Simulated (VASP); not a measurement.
# Na (Cmcm) in VASP: relaxation of cell and atoms with PBEsol

Aim: the relaxation of cell and atoms of Na with PBEsol.

Program: VASP 6.6.1. These are calculated values, not measurements. Logs are shortened: lines on timing, memory, paths and dates and some standing lists are left out, and cuts for length are marked.

## 1. The cell of the first run

It takes space group Cmcm (No. 63, orthorhombic). Conventional cell: a = 3.476 Å, b = 11.679 Å, c = 3.655 Å, α = 90.00°, β = 90.00°, γ = 90.00°. Within 4.6 Å of Na (site symmetry m2m) lie 10 Na at 3.48 to 3.74 Å.

## 2. Relaxation of cell and atoms, PBEsol

INCAR reads:

```
PREC = Accurate
ENCUT = 600
EDIFF = 1E-6
ISMEAR = 0
SIGMA = 0.1
LREAL = False
LASPH = True
NELM = 60
ALGO = Fast
ISIF = 3
LWAVE = False
LCHARG = False
GGA = PS
IBRION = 2
NSW = 80
EDIFFG = -0.01
```

KPOINTS reads:

```
regular mesh
0
Gamma
  12 12 4
```

POSCAR reads:

```
Na
1.0
    3.6552988681      0.0000000000      0.0000000000
    0.0000000000      3.4757621621      0.0000000000
    0.0000000000      0.0000000000     11.6789649751
Na
4
Direct
    0.2499958055      0.2500000000      0.8816907084
    0.2500041945      0.7500000000      0.3816907084
    0.7499958055      0.2500000000      0.6183092916
    0.7500041945      0.7500000000      0.1183092916
```

Potentials or basis: VASP PAW PBE potentials, release 64 (Na_pv).

Started as:

```console
$ cat potpaw_PBE.64/Na_pv/POTCAR > POTCAR
$ mpirun -np 1 vasp_std > vasp.out
```

OUTCAR:

```text
PREC = Accurate
   ENCUT = 600
   EDIFF = 1E-6
   ISMEAR = 0
   LREAL = False
   LASPH = True
   NELM = 60
   ISIF = 3
   GGA = PS
   IBRION = 2
   NSW = 80
   EDIFFG = -0.01

 ion  position               nearest neighbor table
   1  0.250  0.250  0.882-
   2  0.250  0.750  0.382-
   3  0.750  0.250  0.618-
   4  0.750  0.750  0.118-

  LATTYP: Found a simple orthorhombic cell.
 ALAT       =     3.4757621621
 B/A-ratio  =     1.0516539100
 C/A-ratio  =     3.3601162653

  Lattice vectors:

 A1 = (   0.0000000000,  -3.4757621621,   0.0000000000)
 A2 = (   3.6552988681,   0.0000000000,   0.0000000000)
 A3 = (   0.0000000000,   0.0000000000,  11.6789649751)

Analysis of symmetry for initial positions (statically):
=====================================================================
 Subroutine PRICEL returns:
 Original cell was already a primitive cell.

 Routine SETGRP: Setting up the symmetry group for a
 simple orthorhombic supercell.

 Subroutine GETGRP returns: Found  8 space group operations
 (whereof  2 operations were pure point group operations)
 out of a pool of  8 trial point group operations.

The static configuration has the point symmetry S_2 .
 The point group associated with its full space group is D_2h.

Analysis of symmetry for dynamics (positions and initial velocities):
=====================================================================
 Subroutine PRICEL returns:
 Original cell was already a primitive cell.

 Routine SETGRP: Setting up the symmetry group for a
 simple orthorhombic supercell.

 Subroutine GETGRP returns: Found  8 space group operations
 (whereof  2 operations were pure point group operations)
 out of a pool of  8 trial point group operations.

The dynamic configuration has the point symmetry S_2 .
 The point group associated with its full space group is D_2h.

 Subroutine INISYM returns: Found  8 space group operations
 (whereof  2 operations are pure point group operations),
 and found     1 'primitive' translations

----------------------------------------------------------------------------------------

                                     Primitive cell

  volume of cell :     148.3807

  direct lattice vectors                    reciprocal lattice vectors
     3.655298868  0.000000000  0.000000000     0.273575441  0.000000000  0.000000000
     0.000000000  3.475762162  0.000000000     0.000000000  0.287706682  0.000000000
     0.000000000  0.000000000 11.678964975     0.000000000  0.000000000  0.085624026

  length of vectors
     3.655298868  3.475762162 11.678964975     0.273575441  0.287706682  0.085624026

  position of ions in fractional coordinates (direct lattice)
     0.249995805  0.250000000  0.881690708
     0.250004195  0.750000000  0.381690708
     0.749995805  0.250000000  0.618309292
     0.750004195  0.750000000  0.118309292

  ion indices of the primitive-cell ions
   primitive index   ion index
                 1           1
                 2           2
                 3           3
                 4           4

----------------------------------------------------------------------------------------

 KPOINTS: regular mesh

Automatic generation of k-mesh.
 Grid dimensions read from file:
 generate k-points for:   12   12    4

 Generating k-lattice:

  Cartesian coordinates                     Fractional coordinates (reciprocal lattice)
     0.022797953  0.000000000  0.000000000     0.083333333  0.000000000  0.000000000
     0.000000000  0.023975557  0.000000000     0.000000000  0.083333333  0.000000000
     0.000000000  0.000000000  0.021406006     0.000000000  0.000000000  0.250000000

  Length of vectors
     0.022797953  0.023975557  0.021406006

  Shift w.r.t. Gamma in fractional coordinates (k-lattice)
     0.000000000  0.000000000  0.000000000

 Subroutine IBZKPT returns following result:
 ===========================================

 Found    147 irreducible k-points:

 Following reciprocal coordinates:
            Coordinates               Weight
  0.000000  0.000000  0.000000      1.000000
  0.083333  0.000000  0.000000      2.000000
  0.166667  0.000000  0.000000      2.000000
  0.250000  0.000000  0.000000      2.000000
  0.333333  0.000000  0.000000      2.000000
  0.416667  0.000000  0.000000      2.000000
[... 16 lines left out ...]
  0.083333  0.250000  0.000000      4.000000
  0.166667  0.250000  0.000000      4.000000
 [... further k-points ...]
   k-points           NKPTS =    147   k-points in BZ     NKDIM =    147   number of bands    NBANDS=     18
   number of dos      NEDOS =    301   number of ions     NIONS =      4
   total plane-waves  NPLWV =  80640
   dimension x,y,z NGX =    30 NGY =   28 NGZ =   96
   dimension x,y,z NGXF=    60 NGYF=   56 NGZF=  192
   ions per type =               4
   NGX,Y,Z   is equivalent  to a cutoff of  13.64, 13.39, 13.67 a.u.
   NGXF,Y,Z  is equivalent  to a cutoff of  27.29, 26.78, 27.33 a.u.
 SYSTEM =  unknown system
   PREC   = accura    normal or accurate (medium, high low for compatibility)
   ISTART =      0    job   : 0-new  1-cont  2-samecut
   ICHARG =      2    charge: 1-file 2-atom 10-const
   ISPIN  =      1    spin polarized calculation?
   LNONCOLLINEAR =      F non collinear calculations
   LSORBIT =      F    spin-orbit coupling
   LASPH  =      T    aspherical Exc in radial PAW
   ENCUT  =  600.0 eV  44.10 Ry    6.64 a.u.   7.30  6.94 23.33*2*pi/ulx,y,z
   NELM   =     60;   NELMIN=  2; NELMDL= -5     # of ELM steps
   EDIFF  = 0.1E-05   stopping-criterion for ELM
   LREAL  =      F    real-space projection
   EDIFFG = -.1E-01   stopping-criterion for IOM
   NSW    =     80    number of steps for IOM
   IBRION =      2    ionic relax: 0-MD 1-quasi-New 2-CG
   NFREE  =      1    steps in history (QN), initial steepest desc. (CG)
   ISIF   =      3    stress and relaxation
   ISYM   =      2    0-nonsym 1-usesym 2-fastsym
   POTIM  = 0.5000    time-step for ionic-motion
   TEBEG  =    0.0;   TEEND  =   0.0 temperature during run
   PSTRESS=    0.0 pullay stress
   NELECT =      28.0000    total number of electrons
   NUPDOWN=      -1.0000    fix difference up-down
   EMIN   =  10.00;   EMAX   =-10.00  energy-range for DOS
   EFERMI =   0.00;   METHOD = LEGACY
   ISMEAR =     0;   SIGMA  =   0.10  broadening in eV -4-tet -1-fermi 0-gaus
   EFERMI_NEDOS =   21; number of points for ismear=-14 and -15
   IALGO  =     68    algorithm
   IMIX   =      4    mixing-type and parameters
     AMIX     =   0.40;   BMIX     =  1.00
     AMIX_MAG =   1.60;   BMIX_MAG =  1.00
  volume/ion in A,a.u.               =      37.10       250.33
  Fermi-wavevector in a.u.,A,eV,Ry     =   0.939006  1.774464 11.996698  0.881732
  Thomas-Fermi vector in A             =   2.066275
   LORBIT       =      0    0 simple, 1 ext, 2 COOP (PROOUT), +10 PAW based schemes
   GGA     = PS    functional components
   LHFCALC =     F    Hartree Fock is set to
   AEXX    =    0.0000 exact exchange contribution
   IVDW    =     0    specifies the selected vdW correction
   LEPSILON=     F    determine dielectric tensor
   LRPA    =     F    only Hartree local field effects (RPA)
 conjugate gradient relaxation of ions
 non-spin polarized calculation
 RMM-DIIS sequential band-by-band and
 Gauss-broadening in eV      SIGMA  =   0.10
  energy-cutoff  :      600.00
  volume of cell :      148.38
 maximum number of plane-waves:      5000
 NGX is ok and might be reduce to    30
   NGX = 15   NGY = 13   NGZ = 47

--------------------------------------- Ionic step        1  -------------------------------------------

 number of electron      28.0000006 magnetization

 Free energy of the ion-electron system (eV)
  ---------------------------------------------------
  ext. energy  EPLUGINS =         0.00000000
  ---------------------------------------------------
  free energy    TOTEN  =        -5.44896064 eV

  energy without entropy =       -5.43855237  energy(sigma->0) =       -5.44375650

------------------------ aborting loop because EDIFF is reached ----------------------------------------

  FORCE on cell =-STRESS in cart. coord.  units (eV):
  Direction    XX          YY          ZZ          XY          YZ          ZX
  --------------------------------------------------------------------------------------
  -------------------------------------------------------------------------------------
  Total       -0.0022983      0.0095803      0.1265795      0.0000000      0.0000000      0.0000000
  in kB       -0.0248166      0.1034461      1.3667740      0.0000000      0.0000000      0.0000000
  external PRESSURE =       0.4818011 kB  Pullay stress =       0.0000000 kB
[... 289 lines left out ...]
  energy  without entropy=       -5.4388058574  energy(sigma->0) =       -5.44408134

--------------------------------------- Ionic step        9  -------------------------------------------

 number of electron      28.0000010 magnetization

 Free energy of the ion-electron system (eV)
  ---------------------------------------------------
  ext. energy  EPLUGINS =         0.00000000
  ---------------------------------------------------
  free energy    TOTEN  =        -5.44948587 eV

  energy without entropy =       -5.43890222  energy(sigma->0) =       -5.44419405

 E-fermi :   0.2909     XC(G=0):  -6.4750

 val. band max:        0.2862496240   @ k =   0.0833   0.5000   0.2500
 cond. band min:       0.3024455147   @ k =   0.2500   0.3333   0.0000
 fundamental gap:      0.0161958908
 Fermi energy:         0.2909386943

 k-point     1 :       0.0000    0.0000    0.0000
  band No.  band energies     occupation
      1     -24.5895      2.00000
      2     -24.5716      2.00000
      3     -24.5697      2.00000
      4     -24.5614      2.00000
      5     -24.5564      2.00000
      6     -24.5562      2.00000
[... 10 lines left out ...]
     17       1.6069      0.00000
     18       6.3370      0.00000
[... 466 lines left out ...]
      2     -24.5776      2.00000
      3     -24.5737      2.00000
      4     -24.5730      2.00000
      5     -24.5706      2.00000
      6     -24.5704      2.00000
[... 10 lines left out ...]
     17       2.6541      0.00000
     18       4.1148      0.00000

 [... further k-points ...]

------------------------ aborting loop because EDIFF is reached ----------------------------------------

  FORCE on cell =-STRESS in cart. coord.  units (eV):
  Direction    XX          YY          ZZ          XY          YZ          ZX
  --------------------------------------------------------------------------------------
  -------------------------------------------------------------------------------------
  Total       -0.0212886      0.0015154      0.0180386     -0.0000000      0.0000000      0.0000000
  in kB       -0.2281274      0.0162390      0.1933002     -0.0000000      0.0000000      0.0000000
  external PRESSURE =      -0.0061961 kB  Pullay stress =       0.0000000 kB
[... 19 lines left out ...]
  FREE ENERGIE OF THE ION-ELECTRON SYSTEM (eV)
  ---------------------------------------------------
  free  energy   TOTEN  =        -5.4494858692 eV

  energy  without entropy=       -5.4389022220  energy(sigma->0) =       -5.44419405

 reached required accuracy - stopping structural energy minimisation
```

Wall time 36 min (1 thread of Intel Xeon 8259CL, shared host); peak memory 0.51 GiB.

What came out:

* Free energy: -5.4495 eV
* Relaxed volume: 37.38 Å³/atom
* Relaxed cell: a = 3.649 Å, b = 3.475 Å, c = 11.791 Å, α = 90.00°, β = 90.00°, γ = 90.00°
* Space group after relaxing (to 0.1 Å): Cmcm (No. 63)
* Energy gained by relaxing: 0.1 meV/atom
* Ionic steps: 9
* Pressure after relaxing: 0.0 GPa
* Band gap on the k mesh: zero (bands 14 and 15 overlap by 4.65 eV)

Step by step:
```
step  energy change (eV)  largest force (eV/Å)  pressure (GPa)  volume (Å³)
   1              0.0000                0.0002            0.05       148.38
   2             -0.0001                0.0002           -0.02       148.62
   3             -0.0002                0.0002            0.01       148.70
   4             -0.0002                0.0000           -0.03       148.85
   5             -0.0003                0.0000            0.01       149.16
   6             -0.0004                0.0002           -0.05       149.77
   7             -0.0004                0.0000           -0.02       149.61
   8             -0.0004                0.0002           -0.04       149.70
   9             -0.0005                0.0008            0.00       149.51
```

Final structure:
```xyz
4
Lattice="3.6488 0.0000 0.0000 0.0000 3.4752 0.0000 0.0000 0.0000 11.7912" Properties=species:S:1:pos:R:3 pbc="T T T"
Na    0.9122    0.8688   10.3961
Na    0.9122    2.6064    4.5006
Na    2.7366    0.8688    7.2906
Na    2.7366    2.6064    1.3950
```

Caveat: the PAW data sets were made with another functional, which shifts forces and pressure a little. Zero-point motion and thermal expansion aren't in these numbers.
